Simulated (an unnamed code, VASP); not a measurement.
H7Rh2 in VASP and in the unnamed code

```
CELL_PARAMETERS angstrom
4.01563 0.00000 0.00000
-2.00782 3.47764 0.00000
0.00000 0.00000 5.69901
ATOMIC_POSITIONS crystal
H 0.33333 0.66667 0.22762
H 0.33333 0.66667 0.77238
H 0.66667 0.33333 0.77238
H 0.66667 0.33333 0.22762
H 0.00000 0.00000 0.59832
H 0.00000 0.00000 0.40168
H 0.00000 0.00000 0.00000
Rh 0.33333 0.66667 0.50000
Rh 0.66667 0.33333 0.50000
```

Alike in both runs: task relaxation of cell and atoms; functional PBE; k mesh 6 × 6 × 4; occupations gaussian, width 0.1 eV; no spin polarisation.

|  | VASP | unnamed code |
| --- | --- | --- |
| version | VASP 6.6.1 | unnamed code |
| potentials or method | VASP PAW PBE potentials, release 64 (H, Rh_pv) | scalar-relativistic, plane waves, PAW |
| plane-wave cutoff (eV) | 600 | 420 |
| valence electrons in the cell | 37 | 41 |

The unnamed code gave:

* gap on the k mesh at the Fermi level, each at its own relaxed structure (eV): none
* relaxed volume (Å³/atom): 7.71
* relaxed length of the cell vector where the two differ most in proportion (Å): 4.218

Q: Which values does VASP return?

A: gap on the k mesh at the Fermi level, each at its own relaxed structure (eV): none; relaxed volume (Å³/atom): 7.70; relaxed length of the cell vector where the two differ most in proportion (Å): 4.216.

A gap of «none» marks a metal or a gap that the smearing closes. VASP's potentials hold 37 valence electrons a cell and the unnamed code's 41, so a difference there can come from the potentials and not from the codes.

Cost of the runs:

|  | VASP | unnamed code |
| --- | --- | --- |
| wall time | not given | 28 s |
| run on | 1 core | 1 thread |
| processor | AMD EPYC 7R43 (Zen 3) | Intel Xeon 6975P-C (Granite Rapids) |
| launch command | `mpirun -np 1 vasp_std > vasp.out` | `dft run input.yaml --threads 1 --pin off --max-ram 2560MiB --backend cpu --events-out ev --progress --plain --runs-dir out` |

Each run was timed once on a shared host, so it is rough. The unnamed code's time covers its whole relaxation, of 15 steps. The unnamed code was a development build. These times show the scale of the cost.
